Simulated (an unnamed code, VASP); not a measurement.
**One calculation of SnTe3, two programs**

```xyz
4
Lattice="6.0067 0.0000 0.0000 -3.0033 5.2019 0.0000 0.0000 0.0000 4.4085" Properties=species:S:1:pos:R:3 pbc="T T T"
Sn    0.0000    0.0000    3.6005
Te    3.6042    0.0000    1.4026
Te   -1.8021    3.1213    1.4026
Te    1.2012    2.0806    1.4026
```

Alike in both runs: functional PBE; k mesh 6 × 6 × 4; occupations gaussian, width 0.1 eV; no spin polarisation.

The unnamed code relaxed the structure, and its values are those at the end. VASP's run is a single point on that final structure, the one shown.

```csv
,VASP,unnamed code
version,VASP 6.6.1,unnamed code
potentials or method,"VASP PAW PBE potentials, release 64 (Sn_d, Te), cutoff 520 eV","scalar-relativistic, plane waves, PAW"
valence electrons in the cell,32,62
```

VASP gave:

| Item | Value |
| --- | --- |
| gap on the k mesh at the Fermi level (eV) | none |
| pressure (GPa) | 0.0 |
| rms of the force components (eV/Å) | 0.002 |

Task: Estimate the unnamed code's values.

Result: gap on the k mesh at the Fermi level (eV): none; pressure (GPa): 0.0; rms of the force components (eV/Å): 0.004.

A gap of «none» marks a metal or a gap that the smearing closes. With one functional, cell and mesh, what is left measures potentials, basis and numerics. VASP's potentials hold 32 valence electrons a cell and the unnamed code's 62, so a difference there can come from the potentials and not from the codes.

Neither program's run includes spin-orbit coupling.

Run times:

- unnamed code: 102 s of wall time on 1 thread of an Intel Xeon 6975P-C (Granite Rapids), started by `dft run input.yaml --threads 1 --pin off --max-ram 2560MiB --backend cpu --events-out ev --progress --plain --runs-dir out`.

Each time is that of a single run on a host shared with other jobs, which can slow it. The unnamed code's time covers its whole relaxation, of 20 steps. The unnamed code was a development build.
